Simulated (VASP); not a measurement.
# Ta2C (P1) in VASP: single point with r2SCAN

Aim: the single point of Ta2C with r2SCAN.

Program: VASP 6.6.1. These are calculated values, not measurements. Logs are shortened: lines on timing, memory, paths and dates and some standing lists are left out, and cuts for length are marked.

### Step 1. The cell of the first run

The typed cell holds 3 atoms: a = 3.110 Å, b = 3.110 Å, c = 4.942 Å, α = 90.00°, β = 90.00°, γ = 120.00°.

### Step 2. Single point, r2SCAN (atoms moved at random)

Contents of POSCAR:

```
Ta2C
1.0
    3.1101644563      0.0000000000      0.0000000000
   -1.5550822281      2.6934814291      0.0000000000
    0.0000000000      0.0000000000      4.9422989466
Ta C
2 1
Direct
    0.3419116336      0.6758333367      0.2501446293
    0.6468554132      0.3195401634      0.7524682366
    0.0112329532      0.0046264999     -0.0026128659
```

Contents of INCAR.step1:

```
SYSTEM = Ta2C
  PREC = Accurate
  ENCUT = 660
  ISMEAR = 0
  SIGMA = 0.15
  LREAL = .FALSE.
  LASPH = .TRUE.
  NELM = 120
  NBANDS = 20
  GGA = PE
  ALGO = Normal
  EDIFF = 1E-5
  LWAVE = .TRUE.
  LCHARG = .FALSE.
  GGA_COMPAT = .FALSE.
```

Contents of INCAR.step2:

```
SYSTEM = Ta2C
  PREC = Accurate
  ENCUT = 660
  EDIFF = 1E-6
  ISMEAR = 0
  SIGMA = 0.15
  LREAL = .FALSE.
  LASPH = .TRUE.
  NELM = 120
  ALGO = Normal
  ISIF = 2
  LWAVE = .FALSE.
  LCHARG = .FALSE.
  METAGGA = R2SCAN
  LMIXTAU = .TRUE.
  NBANDS = 20
  ISTART = 1
  GGA_COMPAT = .FALSE.
```

Contents of KPOINTS:

```
Automatic mesh
0
G
  12 12 8
  0 0 0
```

Potentials or basis: VASP PAW PBE potentials, release 64 (Ta_pv, C).

Started as:

```sh
$ cat potpaw_PBE.64/Ta_pv/POTCAR potpaw_PBE.64/C/POTCAR > POTCAR
$ cp INCAR.step1 INCAR
$ mpirun -np 1 vasp_std > vasp.out
$ cp INCAR.step2 INCAR
$ mpirun -np 1 vasp_std > vasp.out
```

OUTCAR:

```text
SYSTEM = Ta2C
   PREC = Accurate
   ENCUT = 660
   EDIFF = 1E-6
   ISMEAR = 0
   LREAL = .FALSE.
   LASPH = .TRUE.
   NELM = 120
   ISIF = 2
   METAGGA = R2SCAN
   ISTART = 1

 ion  position               nearest neighbor table
   1  0.342  0.676  0.250-   3 2.17   3 2.19   3 2.20   2 3.01   2 3.03   2 3.04   2 3.06   2 3.09
                             2 3.11
   2  0.647  0.320  0.752-   3 2.10   3 2.20   3 2.21   1 3.01   1 3.03   1 3.04   1 3.06   1 3.09
                             1 3.11
   3  0.011  0.005  0.997-   2 2.10   1 2.17   1 2.19   2 2.20   1 2.20   2 2.21

  LATTYP: Found a hexagonal cell.
 ALAT       =     3.1101644563
 C/A-ratio  =     1.5890796181

  Lattice vectors:

 A1 = (   3.1101644563,   0.0000000000,   0.0000000000)
 A2 = (  -1.5550822281,   2.6934814291,   0.0000000000)
 A3 = (   0.0000000000,   0.0000000000,   4.9422989466)

Analysis of symmetry for initial positions (statically):
=====================================================================
 Subroutine PRICEL returns:
 Original cell was already a primitive cell.

 Routine SETGRP: Setting up the symmetry group for a
 hexagonal supercell.

 Subroutine GETGRP returns: Found  1 space group operations
 (whereof  1 operations were pure point group operations)
 out of a pool of 24 trial point group operations.

The static configuration has the point symmetry C_1 .

Analysis of symmetry for dynamics (positions and initial velocities):
=====================================================================
 Subroutine PRICEL returns:
 Original cell was already a primitive cell.

 Routine SETGRP: Setting up the symmetry group for a
 hexagonal supercell.

 Subroutine GETGRP returns: Found  1 space group operations
 (whereof  1 operations were pure point group operations)
 out of a pool of 24 trial point group operations.

The dynamic configuration has the point symmetry C_1 .

 Subroutine INISYM returns: Found  1 space group operations
 (whereof  1 operations are pure point group operations),
 and found     1 'primitive' translations

----------------------------------------------------------------------------------------

                                     Primitive cell

  volume of cell :      41.4025

  direct lattice vectors                    reciprocal lattice vectors
     3.110164456  0.000000000  0.000000000     0.321526406  0.185633357  0.000000000
    -1.555082228  2.693481429  0.000000000     0.000000000  0.371266714  0.000000000
     0.000000000  0.000000000  4.942298947     0.000000000  0.000000000  0.202334988

  length of vectors
     3.110164456  3.110164456  4.942298947     0.371266714  0.371266714  0.202334988

  position of ions in fractional coordinates (direct lattice)
     0.341911634  0.675833337  0.250144629
     0.646855413  0.319540163  0.752468237
     0.011232953  0.004626500  0.997387134

  ion indices of the primitive-cell ions
   primitive index   ion index
                 1           1
                 2           2
                 3           3

----------------------------------------------------------------------------------------

 KPOINTS: Automatic mesh

Automatic generation of k-mesh.
 Grid dimensions read from file:
 generate k-points for:   12   12    8

 Generating k-lattice:

  Cartesian coordinates                     Fractional coordinates (reciprocal lattice)
     0.026793867  0.015469446  0.000000000     0.083333333  0.000000000  0.000000000
     0.000000000  0.030938893  0.000000000     0.000000000  0.083333333  0.000000000
     0.000000000  0.000000000  0.025291874     0.000000000  0.000000000  0.125000000

  Length of vectors
     0.030938893  0.030938893  0.025291874

  Shift w.r.t. Gamma in fractional coordinates (k-lattice)
     0.000000000  0.000000000  0.000000000

 Subroutine IBZKPT returns following result:
 ===========================================

 Found    580 irreducible k-points:

 Following reciprocal coordinates:
            Coordinates               Weight
  0.000000  0.000000  0.000000      1.000000
  0.083333  0.000000  0.000000      2.000000
  0.000000  0.083333  0.000000      2.000000
 -0.083333  0.083333  0.000000      2.000000
  0.166667  0.000000  0.000000      2.000000
  0.000000  0.166667  0.000000      2.000000
[... 16 lines left out ...]
  0.166667  0.083333  0.000000      2.000000
 -0.083333  0.250000  0.000000      2.000000
 [... further k-points ...]
   k-points           NKPTS =    580   k-points in BZ     NKDIM =    580   number of bands    NBANDS=     20
   number of dos      NEDOS =    301   number of ions     NIONS =      3
   total plane-waves  NPLWV =  32928
   dimension x,y,z NGX =    28 NGY =   28 NGZ =   42
   dimension x,y,z NGXF=    56 NGYF=   56 NGZF=   84
   ions per type =               2   1
   NGX,Y,Z   is equivalent  to a cutoff of  14.97, 14.97, 14.13 a.u.
   NGXF,Y,Z  is equivalent  to a cutoff of  29.93, 29.93, 28.26 a.u.
 SYSTEM =  Ta2C
   PREC   = accura    normal or accurate (medium, high low for compatibility)
   ISTART =      1    job   : 0-new  1-cont  2-samecut
   ICHARG =      0    charge: 1-file 2-atom 10-const
   ISPIN  =      1    spin polarized calculation?
   LNONCOLLINEAR =      F non collinear calculations
   LSORBIT =      F    spin-orbit coupling
   LASPH  =      T    aspherical Exc in radial PAW
   ENCUT  =  660.0 eV  48.51 Ry    6.96 a.u.   6.51  6.51 10.35*2*pi/ulx,y,z
   NELM   =    120;   NELMIN=  2; NELMDL=  0     # of ELM steps
   EDIFF  = 0.1E-05   stopping-criterion for ELM
   LREAL  =      F    real-space projection
   EDIFFG = 0.1E-04   stopping-criterion for IOM
   NSW    =      0    number of steps for IOM
   IBRION =     -1    ionic relax: 0-MD 1-quasi-New 2-CG
   NFREE  =      0    steps in history (QN), initial steepest desc. (CG)
   ISIF   =      2    stress and relaxation
   ISYM   =      2    0-nonsym 1-usesym 2-fastsym
   POTIM  = 0.5000    time-step for ionic-motion
   TEBEG  =    0.0;   TEEND  =   0.0 temperature during run
   PSTRESS=    0.0 pullay stress
   NELECT =      26.0000    total number of electrons
   NUPDOWN=      -1.0000    fix difference up-down
   EMIN   =  10.00;   EMAX   =-10.00  energy-range for DOS
   EFERMI =   0.00;   METHOD = LEGACY
   ISMEAR =     0;   SIGMA  =   0.15  broadening in eV -4-tet -1-fermi 0-gaus
   EFERMI_NEDOS =   21; number of points for ismear=-14 and -15
   IALGO  =     38    algorithm
   IMIX   =      4    mixing-type and parameters
     AMIX     =   0.40;   BMIX     =  1.00
     AMIX_MAG =   1.60;   BMIX_MAG =  1.00
  volume/ion in A,a.u.               =      13.80        93.13
  Fermi-wavevector in a.u.,A,eV,Ry     =   1.401922  2.649248 26.740688  1.965385
  Thomas-Fermi vector in A             =   2.524735
   LORBIT       =      0    0 simple, 1 ext, 2 COOP (PROOUT), +10 PAW based schemes
   METAGGA = R2SCAN    functional components
   LHFCALC =     F    Hartree Fock is set to
   AEXX    =    0.0000 exact exchange contribution
   IVDW    =     0    specifies the selected vdW correction
   LEPSILON=     F    determine dielectric tensor
   LRPA    =     F    only Hartree local field effects (RPA)
 non-spin polarized calculation
 Gauss-broadening in eV      SIGMA  =   0.15
  energy-cutoff  :      660.00
  volume of cell :       41.40
 maximum number of plane-waves:      1640
 NGX is ok and might be reduce to    28
   NGX = 13   NGY = 13   NGZ = 21

 number of electron      26.0000000 magnetization

 Free energy of the ion-electron system (eV)
  ---------------------------------------------------
  ext. energy  EPLUGINS =         0.00000000
  ---------------------------------------------------
  free energy    TOTEN  =      -109.11285298 eV

  energy without entropy =     -109.10653084  energy(sigma->0) =     -109.10969191

 E-fermi :   6.5395     XC(G=0): -13.8456

 val. band max:        6.5369171905   @ k =  -0.0833   0.0000   0.3750
 cond. band min:       6.5476870633   @ k =   0.2500  -0.0833  -0.2500
 fundamental gap:      0.0107698729
 Fermi energy:         6.5395341297

 k-point     1 :       0.0000    0.0000    0.0000
  band No.  band energies     occupation
      1     -29.6749      2.00000
      2     -28.9725      2.00000
      3     -28.9470      2.00000
      4     -28.8601      2.00000
      5     -28.8327      2.00000
      6     -28.7538      2.00000
[... 12 lines left out ...]
     19       9.6975      0.00000
     20      14.1395      0.00000

 k-point     2 :       0.0833    0.0000    0.0000
  band No.  band energies     occupation
      1     -29.6566      2.00000
      2     -28.9943      2.00000
      3     -28.9839      2.00000
      4     -28.8997      2.00000
      5     -28.8380      2.00000
      6     -28.7600      2.00000
[... 12 lines left out ...]
     19      10.4692      0.00000
     20      14.4144      0.00000

 k-point     3 :       0.0000    0.0833    0.0000
  band No.  band energies     occupation
      1     -29.6548      2.00000
      2     -29.0125      2.00000
      3     -28.9653      2.00000
      4     -28.8821      2.00000
      5     -28.8552      2.00000
      6     -28.7623      2.00000
[... 12 lines left out ...]
     19      10.4210      0.00000
     20      14.2861      0.00000

 k-point     4 :      -0.0833    0.0833    0.0000
  band No.  band energies     occupation
      1     -29.6553      2.00000
      2     -29.0086      2.00000
      3     -28.9689      2.00000
      4     -28.8899      2.00000
      5     -28.8480      2.00000
      6     -28.7616      2.00000
[... 12 lines left out ...]
     19      10.4553      0.00000
     20      14.3283      0.00000

 k-point     5 :       0.1667    0.0000    0.0000
  band No.  band energies     occupation
      1     -29.6047      2.00000
      2     -29.1142      2.00000
      3     -29.0227      2.00000
      4     -29.0056      2.00000
      5     -28.8530      2.00000
      6     -28.7790      2.00000
[... 12 lines left out ...]
     19      11.8018      0.00000
     20      14.3980      0.00000
[... 353 lines left out ...]
      6     -28.7803      2.00000
[... 12 lines left out ...]
     19      11.3322      0.00000
     20      14.1707      0.00000

 k-point    22 :      -0.1667    0.0833    0.0000
  band No.  band energies     occupation
      1     -29.6206      2.00000
      2     -29.0640      2.00000
      3     -29.0364      2.00000
      4     -28.9510      2.00000
      5     -28.8559      2.00000
      6     -28.7736      2.00000
[... 12 lines left out ...]
     19      11.4312      0.00000
     20      14.4317      0.00000

 k-point    23 :       0.1667    0.0833    0.0000
  band No.  band energies     occupation
      1     -29.5544      2.00000
      2     -29.1964      2.00000
      3     -29.1361      2.00000
      4     -29.0150      2.00000
      5     -28.8850      2.00000
      6     -28.8019      2.00000
[... 12 lines left out ...]
     19      12.4654      0.00000
     20      14.0956      0.00000

 k-point    24 :      -0.0833    0.2500    0.0000
  band No.  band energies     occupation
      1     -29.5422      2.00000
      2     -29.2039      2.00000
      3     -29.1224      2.00000
      4     -29.0021      2.00000
      5     -28.9000      2.00000
      6     -28.8165      2.00000
[... 12 lines left out ...]
     19      12.4024      0.00000
     20      13.8271      0.00000

 [... further k-points ...]
[... 5 lines left out ...]
  --------------------------------------------------------------------------------------
  -------------------------------------------------------------------------------------
  Total        0.7569592      0.5980568      0.9261436      0.1478703     -0.5713760     -0.5698629
  in kB       29.2925174     23.1433726     35.8395500      5.7222265    -22.1108888    -22.0523349
  external PRESSURE =      29.4251467 kB  Pullay stress =       0.0000000 kB

 VOLUME and BASIS-vectors are now :
 -----------------------------------------------------------------------------
  energy-cutoff  :      660.00
  volume of cell :       41.40
      direct lattice vectors                 reciprocal lattice vectors
     3.110164456  0.000000000  0.000000000     0.321526406  0.185633357  0.000000000
    -1.555082228  2.693481429  0.000000000     0.000000000  0.371266714  0.000000000
     0.000000000  0.000000000  4.942298947     0.000000000  0.000000000  0.202334988

 POSITION                                       TOTAL-FORCE (eV/Angst)
 -----------------------------------------------------------------------------------
      0.01242      1.82034      1.23629         0.135814     -0.158825      0.619949
      1.51492      0.86068      3.71892         0.743512      0.556983     -1.020029
      0.02774      0.01246      4.92939        -0.879326     -0.398158      0.400081
 -----------------------------------------------------------------------------------
    total drift:                               -0.000152     -0.000053      0.000151

  FREE ENERGIE OF THE ION-ELECTRON SYSTEM (eV)
  ---------------------------------------------------
  free  energy   TOTEN  =      -109.1128529792 eV

  energy  without entropy=     -109.1065308443  energy(sigma->0) =     -109.10969191
```

Wall time 47 min (1 thread of Intel Xeon Platinum 8259CL at 2.50GHz (Skylake/Cascade Lake), shared host); peak memory 0.68 GiB.

Results:

```
Free energy            : -109.1129 eV
Pressure               : 2.9 GPa
Largest force          : 1.380 eV/Å
Band gap on the k mesh : zero (bands 13 and 14 overlap by 0.73 eV)
```

Forces in eV/Å, atoms in the order of the input:
```
Ta   0.136 -0.159  0.620
Ta   0.744  0.557 -1.020
C   -0.879 -0.398  0.400
```

Stress tensor (GPa, compression positive):
```
 2.93  0.57 -2.21
 0.57  2.31 -2.21
-2.21 -2.21  3.58
```

Caveat: the cell differs from its parent crystal (atoms moved at random); the PAW data sets were made with another functional, which shifts forces and pressure a little; spin-orbit coupling is left out, which moves the levels of the heavy elements.
